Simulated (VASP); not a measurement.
Here is a VASP 6.6.1 calculation.

Contents of INCAR:

```
ALGO = Normal
EDIFF = 1E-6
ENCUT = 520
GGA = PE
ISIF = 2
ISMEAR = 0
IVDW = 12
LASPH = T
LCHARG = T
LELF = T
LREAL = F
LVHAR = T
LWAVE = F
NBANDS = 43
NELM = 80
PREC = Accurate
SIGMA = 0.05
```

Contents of KPOINTS:

```
k-points
0
Gamma
  6 6 6
```

File POSCAR:

```
CrI3
1.0
    3.3104651533      1.9112979474      6.3256315316
   -3.3104651533      1.9112979474      6.3256315316
    0.0000000000     -3.8225958948      6.3256315316
Cr I
2 6
Direct
    0.1668696808      0.1668696808      0.1668696808
    0.8331303192      0.8331303192      0.8331303192
    0.7646498057      0.0740293011      0.4194585515
    0.4194585515      0.7646498057      0.0740293011
    0.0740293011      0.4194585515      0.7646498057
    0.5805414485      0.2353501943      0.9259706989
    0.9259706989      0.5805414485      0.2353501943
    0.2353501943      0.9259706989      0.5805414485
```

Potentials or basis: VASP PAW PBE potentials, release 64 (Cr_pv, I).

The run is started by

```console
$ cat potpaw_PBE.64/Cr_pv/POTCAR potpaw_PBE.64/I/POTCAR > POTCAR
$ mpirun -np 1 vasp_std > vasp.out
```

Q: What does it give for the largest force?

A: 0.005 eV/Å.

Q: Estimate the pressure.

A: -0.1 GPa.

Forces on the atoms (eV/Å):
```
Cr   0.000  0.000  0.000
Cr   0.000  0.000  0.000
I    0.004  0.000  0.003
I   -0.002  0.003  0.003
I   -0.002 -0.004  0.003
I    0.002 -0.003 -0.003
I    0.002  0.004 -0.003
I   -0.004  0.000 -0.003
```

Caveat: spin-orbit coupling is left out, which moves the levels of the heavy elements; the run has no spin polarisation; semilocal functionals often make such compounds metallic where correlation or magnetic order opens a gap, which also shifts bond lengths. Spin polarisation is off, so any magnetic state and its effect on volume and gap are missing.

Time and hardware: the PBE+D3(BJ) single point behind this (8 atoms in its input) took 19 min on one MPI rank of Intel Xeon 8259CL. The host was shared, so the time is rough.
